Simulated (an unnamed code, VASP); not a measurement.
Two plane-wave programs on BiC

```
Bi C
1.0
     0.00000    2.57052    2.57052
     2.57052    0.00000    2.57052
     2.57052    2.57052    0.00000
Bi C
1 1
Direct
  0.00000 0.00000 0.00000
  0.50000 0.50000 0.50000
```

Alike in both runs: functional PBE; k mesh 6 × 6 × 6; occupations gaussian, width 0.1 eV; no spin polarisation.

The unnamed code relaxed the structure, and its values are those at the end. VASP's run is a single point on that final structure, the one shown.

|  | VASP | unnamed code |
| --- | --- | --- |
| version | VASP 6.6.1 | unnamed code |
| potentials or method | VASP PAW PBE potentials, release 64 (Bi_d, C) | scalar-relativistic, plane waves, PAW |
| plane-wave cutoff (eV) | 600 | 420 |
| valence electrons in the cell | 19 | 19 |

|  | VASP | unnamed code | unnamed code less VASP |
| --- | --- | --- | --- |
| gap on the k mesh at the Fermi level (eV) | none | none | - |
| pressure (GPa) | 0.0 | 0.0 | -0.06 |

A gap of «none» marks a metal or a gap that the smearing closes.

Neither program's run includes spin-orbit coupling.

Run times:

|  | unnamed code | VASP |
| --- | --- | --- |
| wall time | 4.8 s | not given |
| run on | 1 thread | 1 core |
| processor | Intel Xeon 6975P-C (Granite Rapids) | Intel Xeon 8259CL |
| launch command | `dft run input.yaml --threads 1 --pin off --max-ram 2560MiB --backend cpu --events-out ev --progress --plain --runs-dir out` | `mpirun -np 1 vasp_std > vasp.out` |

Each time is that of a single run on a host shared with other jobs, which can slow it. The unnamed code's time covers its whole relaxation, of 6 steps. The unnamed code was a development build.
